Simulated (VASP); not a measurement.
The system is SnO.

```
CELL_PARAMETERS angstrom
2.50000 -2.86000 0.00000
2.50000 2.86000 0.00000
0.00000 0.00000 11.12000
ATOMIC_POSITIONS crystal
Sn 0.00000 0.00000 0.00000
Sn 0.00000 0.00000 0.50000
Sn 0.44100 0.55900 0.74600
Sn 0.55900 0.44100 0.24600
O 0.43000 0.93000 0.62000
O 0.57000 0.07000 0.12000
O 0.07000 0.57000 0.62000
O 0.93000 0.43000 0.12000
```

```yaml
Program: VASP 6.6.1
Task: relaxation of cell and atoms
Functional: PBE
Potentials_or_basis: VASP PAW PBE potentials, release 64 (Sn_d, O)
Cutoff: 600 eV
k_mesh: 4 × 4 × 2
Occupations: gaussian, width 0.1 eV
Spin: no spin polarisation
```

At the start: pressure 10.1 GPa; volume 19.88 Å³/atom.

Task: How do energy, volume and symmetry change on relaxing?

Result: Over 16 steps the energy falls by 945.2 meV/atom and the volume is 18.99 Å³/atom (-4.4 %); space group Cmc2_1 (No. 36, to 0.1 Å) before, Cmce (No. 64, to 0.1 Å).

The path:
| step | energy change (eV) | largest force (eV/Å) | pressure (GPa) | volume (Å³) |
| --- | --- | --- | --- | --- |
| 1 | 0.0000 | 8.9205 | 10.08 | 159.02 |
| 2 | -4.7011 | 3.5440 | -12.68 | 187.70 |
| 3 | -5.6661 | 3.2548 | -10.31 | 176.67 |
| 4 | -7.1545 | 1.4608 | 2.90 | 151.10 |
| 5 | -7.2763 | 0.8538 | -1.09 | 156.26 |
| 6 | -7.4127 | 0.6574 | 0.09 | 153.87 |
| 7 | -7.4470 | 0.7230 | 1.15 | 151.98 |
| 8 | -7.5081 | 0.4069 | -0.80 | 153.78 |
| 9 | -7.5106 | 0.4135 | -1.24 | 154.23 |
| 10 | -7.5538 | 0.1671 | 0.07 | 151.97 |
| 11 | -7.5543 | 0.1843 | 0.25 | 151.71 |
| 12 | -7.5602 | 0.0609 | -0.13 | 152.20 |
| 13 | -7.5605 | 0.0534 | -0.21 | 152.32 |
| 14 | -7.5612 | 0.0614 | 0.17 | 151.79 |
| 15 | -7.5613 | 0.0469 | 0.09 | 151.90 |
| 16 | -7.5620 | 0.0368 | 0.03 | 151.95 |

Final structure:
```
CELL_PARAMETERS angstrom
2.73432 -2.73620 0.00000
2.73432 2.73620 0.00000
0.00000 0.00000 10.15478
ATOMIC_POSITIONS crystal
Sn 0.01173 0.98827 0.00714
Sn 0.98827 0.01173 0.50714
Sn 0.48792 0.51208 0.73606
Sn 0.51208 0.48792 0.23606
O 0.48754 0.01256 0.62140
O 0.51246 0.98744 0.12140
O 0.98744 0.51246 0.62140
O 0.01256 0.48754 0.12140
```

A run of the PBE cell relaxation behind this (8 atoms in its input) took 26 min (wall time) on one MPI rank of Intel Xeon Platinum 8259CL (Skylake/Cascade Lake). Launch command: `mpirun -np 1 vasp_std > vasp.out`. The host was shared, so the time is rough.
